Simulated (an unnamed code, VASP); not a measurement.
## Two plane-wave programs on AlGa3As4

```xyz
8
Lattice="5.7404 0.0000 0.0000 0.0000 5.7404 0.0000 0.0000 0.0000 5.7404" Properties=species:S:1:pos:R:3 pbc="T T T"
Al    2.8702    2.8702    2.8702
Ga    2.8702    0.0000    0.0000
Ga    0.0000    0.0000    2.8702
Ga    0.0000    2.8702    0.0000
As    4.3014    1.4390    4.3014
As    4.3014    4.3014    1.4390
As    1.4390    1.4390    1.4390
As    1.4390    4.3014    4.3014
```

Alike in both runs: task relaxation of cell and atoms; functional PBE; k mesh 6 × 6 × 6; occupations gaussian, width 0.02 eV; no spin polarisation.

|  | VASP | unnamed code |
| --- | --- | --- |
| version | VASP 6.6.1 | unnamed code |
| potentials or method | VASP PAW PBE potentials, release 64 (Al, Ga_d, As) | scalar-relativistic, plane waves, PAW |
| plane-wave cutoff (eV) | 600 | 420 |
| valence electrons in the cell | 62 | 102 |

|  | VASP | unnamed code | unnamed code less VASP |
| --- | --- | --- | --- |
| gap on the k mesh at the Fermi level, each at its own relaxed structure (eV) | 0.52 | 0.54 | +0.025 |
| relaxed volume (Å³/atom) | 23.74 | 23.64 | -0.093 |
| relaxed length of the cell vector where the two differ most in proportion (Å) | 5.748 | 5.740 | -0.0075 |

VASP's potentials hold 62 valence electrons a cell and the unnamed code's 102, so a difference there can come from the potentials and not from the codes.

Cost of the runs:

- unnamed code: 5.7 s of wall time on 4 threads of an Intel Xeon 6975P-C (Granite Rapids), started by `dft run input.yaml --threads 4 --pin off --max-ram 8192MiB --backend cpu --events-out ev --progress --plain --runs-dir out`.

Each run was timed once on a shared host, so it is rough. The unnamed code's time covers its whole relaxation, of 2 steps. The unnamed code was a development build.
